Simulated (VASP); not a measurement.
Here is a VASP 6.6.1 calculation.

File INCAR:

```
PREC = Accurate ; ENCUT = 500
EDIFF = 1E-6 ; ISMEAR = -1
SIGMA = 0.02 ; LREAL = False
LASPH = True ; NELM = 120
ALGO = Normal ; ISIF = 2
LWAVE = False ; LCHARG = False
GGA = PE ; NBANDS = 11
GGA_COMPAT = False
```

KPOINTS

```
Automatic mesh
0
Gamma
  8 8 8
```

The input POSCAR:

```
BAs
1.0
    0.0119425000      2.3885000000      2.3885000000
    2.3885000000      0.0119425000      2.3885000000
    2.4004425000      2.4004425000      0.0000000000
B As
1 1
Direct
    0.0000000000      0.0000000000      0.0000000000
    0.2500000000      0.2500000000      0.2500000000
```

Potentials or basis: VASP PAW PBE potentials, release 64 (B, As).

The run is started by

```console
$ cat potpaw_PBE.64/B/POTCAR potpaw_PBE.64/As/POTCAR > POTCAR
$ mpirun -np 1 vasp_std > vasp.out
```

Predict the pressure.

3.4 GPa.

Estimate the largest force.

0.076 eV/Å.

Estimate the band gap on the k mesh.

1.17 eV, indirect (least direct gap 3.17 eV).

Stress tensor (GPa, compression positive):
```
 3.45 -1.71  0.00
-1.71  3.45  0.00
 0.00  0.00  3.44
```

A k mesh can miss the band edges. PBE gaps usually lie below the measured ones, often by a third to a half.

Cost: the PBE single point behind this (2 atoms in its input) needed 50 s of wall time on one MPI rank of Intel Xeon 8259CL. The host was shared with other jobs, which can slow a run.
